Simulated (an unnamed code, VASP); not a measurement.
One calculation of GdSe, two programs

```
CELL_PARAMETERS angstrom
0.00000 2.88550 2.88550
2.88550 0.00000 2.88550
2.88550 2.88550 0.00000
ATOMIC_POSITIONS crystal
Gd 0.00000 0.00000 0.00000
Se 0.50000 0.50000 0.50000
```

Alike in both runs: task electric field gradients; functional r2SCAN; k mesh 12 × 12 × 12; occupations fermi-dirac, width 0.05 eV; collinear spin.

|  | VASP | unnamed code |
| --- | --- | --- |
| version | VASP 6.6.1 | unnamed code |
| potentials or method | VASP PAW PBE potentials, release 64 (Gd, Se) | PAW with the unnamed code's default frozen-core files, scalar-relativistic |
| plane-wave cutoff (eV) | 520 | 500 |
| valence electrons in the cell | 24 | 34 |

|  | VASP | unnamed code | unnamed code less VASP |
| --- | --- | --- | --- |
| pressure (GPa) | 2.2 | 2.2 | +0.02 |
| net moment per atom (μB) | 3.52 | 3.53 | +0.007 |
| size of the moment on the site where the two differ most (μB) | 6.75 | 6.98 | +0.228 |

VASP's potentials were made for PBE, not for r2SCAN. Site moments also hang on the region over which each program counts them. VASP's potentials hold 24 valence electrons a cell and the unnamed code's 34, so a difference there can come from the potentials and not from the codes. The unnamed code's warnings: stability check not made.

Spin-orbit coupling is off throughout.

Time and hardware:

- unnamed code: 50 s of wall time on 1 thread (processor not recorded), started by `dft run input.yaml --threads 1 --pin off --max-ram 3072MiB --backend cpu --events-out ev --progress --plain --runs-dir out`.

Each time is that of a single run on a shared host, so it is rough. A run may also have computed things that aren't shown. The unnamed code was a development build.
